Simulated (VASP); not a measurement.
# CsSnBr3 (Pm-3m) in VASP: single point with PBEsol

Aim: the single point of CsSnBr3 with PBEsol.

Program: VASP 6.6.1. These are calculated values, not measurements. Logs are shortened: lines on timing, memory, paths and dates and some standing lists are left out, and cuts for length are marked.

### Step 1. The cell of the first run

It takes space group Pm-3m (No. 221, cubic). The conventional cell has a = 5.810 Å, b = 5.810 Å, c = 5.810 Å, α = 90.00°, β = 90.00°, γ = 90.00°. Within 5.4 Å of Cs (site symmetry m-3m) lie 12 Br at 4.11 Å and 8 Sn at 5.03 Å. Within 3.8 Å of Sn (site symmetry m-3m) lie 6 Br at 2.90 Å. Within 3.8 Å of Br (site symmetry 4/mmm) lie 2 Sn at 2.90 Å.

### Step 2. Single point, PBEsol

Input file INCAR:

```
PREC = Accurate
ENCUT = 500
EDIFF = 1E-6
ISMEAR = 0
SIGMA = 0.01
LREAL = F
LASPH = T
NELM = 120
ALGO = Normal
ISIF = 2
LWAVE = F
LCHARG = F
GGA = PS
NBANDS = 30
GGA_COMPAT = F
```

Input file KPOINTS:

```
Automatic mesh
0
Gamma
  6 6 6
```

Input file POSCAR:

```
CsSnBr3
1.0
    5.8100000000      0.0000000000      0.0000000000
    0.0000000000      5.8100000000      0.0000000000
    0.0000000000      0.0000000000      5.8100000000
Cs Sn Br
1 1 3
Direct
    0.5000000000      0.5000000000      0.5000000000
    0.0000000000      0.0000000000      0.0000000000
    0.5000000000      0.0000000000      0.0000000000
    0.0000000000      0.5000000000      0.0000000000
    0.0000000000      0.0000000000      0.5000000000
```

Potentials or basis: VASP PAW PBE potentials, release 64 (Cs_sv, Sn_d, Br).

Launch:

```
$ cat potpaw_PBE.64/Cs_sv/POTCAR potpaw_PBE.64/Sn_d/POTCAR potpaw_PBE.64/Br/POTCAR > POTCAR
$ mpirun -np 1 vasp_std > vasp.out
```

OUTCAR:

```text
PREC = Accurate
   ENCUT = 500
   EDIFF = 1E-6
   ISMEAR = 0
   LREAL = F
   LASPH = T
   NELM = 120
   ISIF = 2
   GGA = PS

 ion  position               nearest neighbor table
   1  0.500  0.500  0.500-
   2  0.000  0.000  0.000-   3 2.90   4 2.90   5 2.90   5 2.90   4 2.90   3 2.90
   3  0.500  0.000  0.000-   2 2.90   2 2.90
   4  0.000  0.500  0.000-   2 2.90   2 2.90
   5  0.000  0.000  0.500-   2 2.90   2 2.90

  LATTYP: Found a simple cubic cell.
 ALAT       =     5.8100000000

  Lattice vectors:

 A1 = (   5.8100000000,   0.0000000000,   0.0000000000)
 A2 = (   0.0000000000,   5.8100000000,   0.0000000000)
 A3 = (   0.0000000000,   0.0000000000,   5.8100000000)

Analysis of symmetry for initial positions (statically):
=====================================================================
 Subroutine PRICEL returns:
 Original cell was already a primitive cell.

 Routine SETGRP: Setting up the symmetry group for a
 simple cubic supercell.

 Subroutine GETGRP returns: Found 48 space group operations
 (whereof 48 operations were pure point group operations)
 out of a pool of 48 trial point group operations.

The static configuration has the point symmetry O_h .

Analysis of symmetry for dynamics (positions and initial velocities):
=====================================================================
 Subroutine PRICEL returns:
 Original cell was already a primitive cell.

 Routine SETGRP: Setting up the symmetry group for a
 simple cubic supercell.

 Subroutine GETGRP returns: Found 48 space group operations
 (whereof 48 operations were pure point group operations)
 out of a pool of 48 trial point group operations.

The dynamic configuration has the point symmetry O_h .

 Subroutine INISYM returns: Found 48 space group operations
 (whereof 48 operations are pure point group operations),
 and found     1 'primitive' translations

----------------------------------------------------------------------------------------

                                     Primitive cell

  volume of cell :     196.1229

  direct lattice vectors                    reciprocal lattice vectors
     5.810000000  0.000000000  0.000000000     0.172117040  0.000000000  0.000000000
     0.000000000  5.810000000  0.000000000     0.000000000  0.172117040  0.000000000
     0.000000000  0.000000000  5.810000000     0.000000000  0.000000000  0.172117040

  length of vectors
     5.810000000  5.810000000  5.810000000     0.172117040  0.172117040  0.172117040

  position of ions in fractional coordinates (direct lattice)
     0.500000000  0.500000000  0.500000000
     0.000000000  0.000000000  0.000000000
     0.500000000  0.000000000  0.000000000
     0.000000000  0.500000000  0.000000000
     0.000000000  0.000000000  0.500000000

  ion indices of the primitive-cell ions
   primitive index   ion index
                 1           1
                 2           2
                 3           3
                 4           4
                 5           5

----------------------------------------------------------------------------------------

 KPOINTS: Automatic mesh

Automatic generation of k-mesh.
 Grid dimensions read from file:
 generate k-points for:    6    6    6

 Generating k-lattice:

  Cartesian coordinates                     Fractional coordinates (reciprocal lattice)
     0.028686173  0.000000000  0.000000000     0.166666667  0.000000000  0.000000000
     0.000000000  0.028686173  0.000000000     0.000000000  0.166666667  0.000000000
     0.000000000  0.000000000  0.028686173     0.000000000  0.000000000  0.166666667

  Length of vectors
     0.028686173  0.028686173  0.028686173

  Shift w.r.t. Gamma in fractional coordinates (k-lattice)
     0.000000000  0.000000000  0.000000000

 Subroutine IBZKPT returns following result:
 ===========================================

 Found     20 irreducible k-points:

 Following reciprocal coordinates:
            Coordinates               Weight
  0.000000  0.000000  0.000000      1.000000
  0.166667  0.000000  0.000000      6.000000
  0.333333  0.000000  0.000000      6.000000
  0.500000  0.000000  0.000000      3.000000
  0.166667  0.166667  0.000000     12.000000
  0.333333  0.166667  0.000000     24.000000
[... 12 lines left out ...]
  0.500000  0.500000  0.333333      6.000000
  0.500000  0.500000  0.500000      1.000000
   k-points           NKPTS =     20   k-points in BZ     NKDIM =     20   number of bands    NBANDS=     30
   number of dos      NEDOS =    301   number of ions     NIONS =      5
   total plane-waves  NPLWV =  74088
   dimension x,y,z NGX =    42 NGY =   42 NGZ =   42
   dimension x,y,z NGXF=    84 NGYF=   84 NGZF=   84
   ions per type =               1   1   3
   NGX,Y,Z   is equivalent  to a cutoff of  12.02, 12.02, 12.02 a.u.
   NGXF,Y,Z  is equivalent  to a cutoff of  24.04, 24.04, 24.04 a.u.
 SYSTEM =  unknown system
   PREC   = accura    normal or accurate (medium, high low for compatibility)
   ISTART =      0    job   : 0-new  1-cont  2-samecut
   ICHARG =      2    charge: 1-file 2-atom 10-const
   ISPIN  =      1    spin polarized calculation?
   LNONCOLLINEAR =      F non collinear calculations
   LSORBIT =      F    spin-orbit coupling
   LASPH  =      T    aspherical Exc in radial PAW
   ENCUT  =  500.0 eV  36.75 Ry    6.06 a.u.  10.59 10.59 10.59*2*pi/ulx,y,z
   NELM   =    120;   NELMIN=  2; NELMDL= -5     # of ELM steps
   EDIFF  = 0.1E-05   stopping-criterion for ELM
   LREAL  =      F    real-space projection
[... 7 lines left out ...]
   TEBEG  =    0.0;   TEEND  =   0.0 temperature during run
   PSTRESS=    0.0 pullay stress
   NELECT =      44.0000    total number of electrons
   NUPDOWN=      -1.0000    fix difference up-down
   EMIN   =  10.00;   EMAX   =-10.00  energy-range for DOS
   EFERMI =   0.00;   METHOD = LEGACY
   ISMEAR =     0;   SIGMA  =   0.01  broadening in eV -4-tet -1-fermi 0-gaus
   EFERMI_NEDOS =   21; number of points for ismear=-14 and -15
   IALGO  =     38    algorithm
   IMIX   =      4    mixing-type and parameters
     AMIX     =   0.40;   BMIX     =  1.00
     AMIX_MAG =   1.60;   BMIX_MAG =  1.00
  volume/ion in A,a.u.               =      39.22       264.70
  Fermi-wavevector in a.u.,A,eV,Ry     =   0.994755  1.879815 13.463483  0.989538
  Thomas-Fermi vector in A             =   2.126728
   LORBIT       =      0    0 simple, 1 ext, 2 COOP (PROOUT), +10 PAW based schemes
   GGA     = PS    functional components
   LHFCALC =     F    Hartree Fock is set to
   AEXX    =    0.0000 exact exchange contribution
   IVDW    =     0    specifies the selected vdW correction
   LEPSILON=     F    determine dielectric tensor
   LRPA    =     F    only Hartree local field effects (RPA)
 non-spin polarized calculation
 Gauss-broadening in eV      SIGMA  =   0.01
  energy-cutoff  :      500.00
  volume of cell :      196.12
 maximum number of plane-waves:      5017
   NGX = 21   NGY = 21   NGZ = 21

 number of electron      44.0000005 magnetization

 Free energy of the ion-electron system (eV)
  ---------------------------------------------------
  ext. energy  EPLUGINS =         0.00000000
  ---------------------------------------------------
  free energy    TOTEN  =       -16.80151116 eV

  energy without entropy =      -16.80151116  energy(sigma->0) =      -16.80151116

 E-fermi :   2.3328     XC(G=0):  -7.9019

 val. band max:        2.2426002803   @ k =   0.5000   0.5000   0.5000
 cond. band min:       2.5840586890   @ k =   0.5000   0.5000   0.5000
 fundamental gap:      0.3414584088
 Fermi energy:         2.3328417263

 k-point     1 :       0.0000    0.0000    0.0000
  band No.  band energies     occupation
      1     -20.0632      2.00000
      2     -19.9037      2.00000
      3     -19.9037      2.00000
      4     -19.8713      2.00000
      5     -19.8713      2.00000
      6     -19.8713      2.00000
[... 22 lines left out ...]
     29       7.1338      0.00000
     30       7.1338      0.00000

 k-point     2 :       0.1667    0.0000    0.0000
  band No.  band energies     occupation
      1     -20.0629      2.00000
      2     -19.9037      2.00000
      3     -19.9020      2.00000
      4     -19.8714      2.00000
      5     -19.8714      2.00000
      6     -19.8714      2.00000
[... 22 lines left out ...]
     29       6.2214      0.00000
     30       7.1006      0.00000

 k-point     3 :       0.3333    0.0000    0.0000
  band No.  band energies     occupation
      1     -20.0622      2.00000
      2     -19.9037      2.00000
      3     -19.8986      2.00000
      4     -19.8715      2.00000
      5     -19.8715      2.00000
      6     -19.8714      2.00000
[... 22 lines left out ...]
     29       6.4608      0.00000
     30       7.3109      0.00000

 k-point     4 :       0.5000    0.0000    0.0000
  band No.  band energies     occupation
      1     -20.0619      2.00000
      2     -19.9037      2.00000
      3     -19.8968      2.00000
      4     -19.8716      2.00000
      5     -19.8716      2.00000
      6     -19.8713      2.00000
[... 22 lines left out ...]
     29       6.7070      0.00000
     30       7.1935      0.00000

 k-point     5 :       0.1667    0.1667    0.0000
  band No.  band energies     occupation
      1     -20.0626      2.00000
      2     -19.9028      2.00000
      3     -19.9011      2.00000
      4     -19.8715      2.00000
      5     -19.8714      2.00000
      6     -19.8714      2.00000
[... 22 lines left out ...]
     29       6.3030      0.00000
     30       6.7841      0.00000
[... 394 lines left out ...]
     29       7.0198      0.00000
     30       7.5011      0.00000

 k-point    18 :       0.5000    0.3333    0.3333
  band No.  band energies     occupation
      1     -20.0603      2.00000
      2     -19.8959      2.00000
      3     -19.8942      2.00000
      4     -19.8718      2.00000
      5     -19.8717      2.00000
      6     -19.8717      2.00000
[... 22 lines left out ...]
     29       6.7444      0.00000
     30       7.3484      0.00000

 k-point    19 :       0.5000    0.5000    0.3333
  band No.  band energies     occupation
      1     -20.0600      2.00000
      2     -19.8951      2.00000
      3     -19.8933      2.00000
      4     -19.8718      2.00000
      5     -19.8718      2.00000
      6     -19.8718      2.00000
[... 22 lines left out ...]
     29       6.5743      0.00000
     30       7.5209      0.00000

 k-point    20 :       0.5000    0.5000    0.5000
  band No.  band energies     occupation
      1     -20.0597      2.00000
      2     -19.8933      2.00000
      3     -19.8933      2.00000
      4     -19.8718      2.00000
      5     -19.8718      2.00000
      6     -19.8718      2.00000
[... 22 lines left out ...]
     29       6.4475      0.00000
     30       7.7808      0.00000

------------------------ aborting loop because EDIFF is reached ----------------------------------------

  FORCE on cell =-STRESS in cart. coord.  units (eV):
  Direction    XX          YY          ZZ          XY          YZ          ZX
  --------------------------------------------------------------------------------------
  -------------------------------------------------------------------------------------
  Total       -0.6008454     -0.6008454     -0.6008454      0.0000000      0.0000000     -0.0000000
  in kB       -4.9084562     -4.9084562     -4.9084562      0.0000000      0.0000000     -0.0000000
  external PRESSURE =      -4.9084562 kB  Pullay stress =       0.0000000 kB

 VOLUME and BASIS-vectors are now :
 -----------------------------------------------------------------------------
  energy-cutoff  :      500.00
  volume of cell :      196.12
      direct lattice vectors                 reciprocal lattice vectors
     5.810000000  0.000000000  0.000000000     0.172117040  0.000000000  0.000000000
     0.000000000  5.810000000  0.000000000     0.000000000  0.172117040  0.000000000
     0.000000000  0.000000000  5.810000000     0.000000000  0.000000000  0.172117040

 POSITION                                       TOTAL-FORCE (eV/Angst)
 -----------------------------------------------------------------------------------
      2.90500      2.90500      2.90500         0.000000      0.000000      0.000000
      0.00000      0.00000      0.00000         0.000000      0.000000      0.000000
      2.90500      0.00000      0.00000         0.000000      0.000000      0.000000
      0.00000      2.90500      0.00000         0.000000      0.000000      0.000000
      0.00000      0.00000      2.90500         0.000000      0.000000      0.000000
 -----------------------------------------------------------------------------------
    total drift:                                0.000000      0.000000     -0.000000

  FREE ENERGIE OF THE ION-ELECTRON SYSTEM (eV)
  ---------------------------------------------------
  free  energy   TOTEN  =       -16.8015111568 eV

  energy  without entropy=      -16.8015111568  energy(sigma->0) =      -16.80151116
```

It took 2.4 min on 1 thread of Intel Xeon Platinum 8259CL at 2.50GHz (Skylake/Cascade Lake), shared host; peak memory 0.32 GiB.

Results:

| Property | Result |
| --- | --- |
| Free energy | -16.8015 eV |
| Pressure | -0.5 GPa |
| Band gap on the k mesh | 0.34 eV |

Levels at points of the mesh, in eV from the valence-band top:
```
           k point  band 18  band 19  band 20  band 21  band 22  band 23  band 24  band 25  band 26  band 27
(0.00, 0.00, 0.00)    -3.11    -3.11    -2.97    -2.97    -2.97     2.03     3.10     3.10     3.74     3.74
(0.50, 0.00, 0.00)    -3.30    -3.26    -3.10    -3.10    -2.05     1.38     3.52     4.12     4.19     4.28
(0.50, 0.50, 0.00)    -3.41    -3.39    -3.39    -2.61    -1.00     0.90     0.90     3.84     4.25     4.69
(0.50, 0.50, 0.50)    -3.40    -2.59    -2.59    -2.59     0.00     0.34     0.34     0.34     3.54     4.20
```

Caveat: the PAW data sets were made with another functional, which shifts forces and pressure a little; spin-orbit coupling is left out, which moves the levels of the heavy elements. A k mesh can miss the band edges.
